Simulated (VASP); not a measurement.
The system is BN (zincblende type).

```
CELL_PARAMETERS angstrom
0.00000 2.15443 2.15443
2.15443 0.00000 2.15443
2.15443 2.15443 0.00000
ATOMIC_POSITIONS crystal
B 0.00000 0.00000 0.00000
N 0.25000 0.25000 0.25000
```

* Program: VASP 6.6.1
* Task: relaxation of cell and atoms
* Functional: LDA
* Potentials or basis: VASP PAW LDA potentials, release 64 (B, N)
* Cutoff: 600 eV
* k mesh: 15 × 15 × 15
* Occupations: fermi-dirac, width 0.1 eV
* Spin: no spin polarisation

At the start: pressure -77.1 GPa; volume 10.00 Å³/atom.

Question: Where does the relaxation end?

Answer: Over 6 steps the energy falls by 1607.9 meV/atom and the volume is 5.75 Å³/atom (-42.5 %); space group F-43m (No. 216, to 0.1 Å) before and after.

The path:
```csv
step,energy change (eV),largest force (eV/Å),pressure (GPa),volume (Å³)
1,0.0000,0.0000,-77.15,20.00
2,-2.2689,0.0000,148.53,9.05
3,-3.2145,0.0000,-3.68,11.61
4,-3.2156,0.0000,1.08,11.47
5,-3.2156,0.0000,-1.06,11.53
6,-3.2157,0.0000,0.00,11.50
```

Final structure:
```xyz
2
Lattice="0.0000 1.7917 1.7917 1.7917 0.0000 1.7917 1.7917 1.7917 0.0000" Properties=species:S:1:pos:R:3 pbc="T T T"
B     1.7917    0.0000    1.7917
N     0.8958    0.8958    0.8958
```

Caveat: the volume moved by over 15 % at a fixed basis, so the end points are rough.

Run time: the LDA cell relaxation behind this (2 atoms in its input) took 46 s of wall time on one MPI rank of Intel Xeon 8259CL. Launch command: `mpirun -np 1 vasp_std > vasp.out`. The host was shared, so the time is rough.
